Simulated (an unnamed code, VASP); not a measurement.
## B2N3O: VASP beside the unnamed code

INCAR

```
SYSTEM = B2N3O
  PREC = Accurate
  ENCUT = 520
  EDIFF = 1E-7
  ISMEAR = 0
  SIGMA = 0.1
  LREAL = .FALSE.
  LASPH = .TRUE.
  NELM = 150
  ALGO = Normal
  ISIF = 2
  LWAVE = .FALSE.
  LCHARG = .FALSE.
  ISPIN = 2
  MAGMOM = 0 0 1 1 1 1
  LORBIT = 11
  GGA = PE
  NBANDS = 26
```

KPOINTS

```
Automatic mesh
0
G
  6 6 6
  0 0 0
```

The input POSCAR:

```
B2N3O
1.0
    2.1751765400      1.2558387600      3.5742176100
   -2.1751765400      1.2558387600      3.5742176100
    0.0000000000     -2.5116775200      3.5742176100
B N O
2 3 1
Direct
    0.1246800000      0.1246800000      0.1246800000
    0.8753200000      0.8753200000      0.8753200000
    0.0000000000      0.5000000000      0.5000000000
    0.5000000000      0.5000000000      0.0000000000
    0.5000000000      0.0000000000      0.5000000000
    0.5000000000      0.5000000000      0.5000000000
```

Input for the unnamed code:

```yaml
crystal:
  lattice:
    - [2.17517654, 1.25583876, 3.57421761]
    - [-2.17517654, 1.25583876, 3.57421761]
    - [0.0, -2.51167752, 3.57421761]
  atoms:
    - { symbol: B, position: [0.12468, 0.12468, 0.12468] }
    - { symbol: B, position: [0.87532, 0.87532, 0.87532] }
    - { symbol: "N", position: [0.0, 0.5, 0.5], spin: 1.0 }
    - { symbol: "N", position: [0.5, 0.5, 0.0], spin: 1.0 }
    - { symbol: "N", position: [0.5, 0.0, 0.5], spin: 1.0 }
    - { symbol: O, position: [0.5, 0.5, 0.5], spin: 1.0 }
basis:
  ecutwfc: 420
kpoints:
  mp_grid: { grid: [6, 6, 6] }
hamiltonian:
  xc: pbe
scf:
  occupations: { method: gaussian, width: 0.1 }
  lower_state_search: "off"
output:
  forces: true
  stress: true
  eigenvalues: true
  populations: true
magnetization:
  spin_polarized: true
```

Change from the starting cell: species swapped into the Nd2Al3Ga type (R-3m, No. 166).

Alike in both runs: task single point; functional PBE; k mesh 6 × 6 × 6; occupations gaussian, width 0.1 eV; collinear spin.

```csv
,VASP,unnamed code
version,VASP 6.6.1,unnamed code
potentials or method,"VASP PAW PBE potentials, release 64 (B, N, O)","scalar-relativistic, plane waves, PAW"
plane-wave cutoff (eV),520,420
valence electrons in the cell,27,27
```

VASP gave:

| Quantity | Value |
| --- | --- |
| gap on the k mesh at the Fermi level (eV) | none |
| pressure (GPa) | -14.7 |
| traceless stress, the component that is largest in VASP (GPa) | 3.41 |
| rms of the force components (eV/Å) | 0.031 |
| net moment per atom (μB) | 0.00 |

Q: What did the unnamed code give for the same quantities?

A: gap on the k mesh at the Fermi level (eV): none; pressure (GPa): -14.6; traceless stress, the component that is largest in VASP (GPa): 3.42; rms of the force components (eV/Å): 0.031; net moment per atom (μB): 0.00.

Atom by atom the forces differ by 0.000 eV/Å (rms over components). A gap of «none» marks a metal or a gap that the smearing closes. The unnamed code's warnings: seeded moment not kept.

Time and hardware:

- unnamed code: 13 s of wall time on 1 thread of an Intel Xeon at 2.7 GHz, started by `dft run input.yaml --threads 1 --pin off --max-ram 2560MiB --backend cpu --events-out ev --progress --plain --runs-dir out`.

Each run was timed once on a shared host, so it is rough. A run may also have computed things that aren't shown. The unnamed code was a development build.
